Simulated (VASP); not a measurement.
Runs of VASP 6.6.1 on Cd. The structure is that of space group P6_3/mmc (No. 194), or close to it. The cells are those of the table. 

```csv
cell,cutoff (eV),gap on the mesh (eV),pressure (GPa)
"a = 2.979, b = 2.979, c = 5.786 Å, angles 90.0, 90.0, 120.0°, 2 atoms",500,none,(b)
"a = 2.959, b = 2.959, c = 5.580 Å, angles 90.0, 90.0, 120.0°, 2 atoms",520,none,(a)
"a = 2.979, b = 2.979, c = 5.505 Å, angles 90.0, 90.0, 120.0°, 2 atoms",520,none,-0.3
"a = 2.979, b = 2.979, c = 5.449 Å, angles 90.0, 90.0, 120.0°, 2 atoms",520,none,0.2
"a = 2.989, b = 2.989, c = 5.636 Å, angles 90.0, 90.0, 120.0°, 2 atoms",520,none,-1.6
```

Alike in all rows: task single point; level PBEsol; potentials or basis VASP PAW PBE potentials, release 64 (Cd); no spin polarisation; k mesh 14 × 14 × 7; smearing fermi-dirac 0.05 eV.

Task: Fill in the values left out.

Result: (a) 0.1; (b) -2.1.

Caveats: the PAW data sets were made with another functional, which shifts forces and pressure a little.

A k mesh can miss the band edges, and the runs leave out spin-orbit coupling on Cd.

A gap of «none» marks levels without a gap at the run's occupations.

Timing: 5 timed runs behind this (PBEsol single point; inputs of 2 atoms) took 27 to 38 s of wall time each (median 31 s), on one MPI rank of Intel Xeon 6975P-C (Granite Rapids) or Intel Xeon 8481C. Launch command: `mpirun -np 1 vasp_std > vasp.out`. The hosts were shared with other jobs.
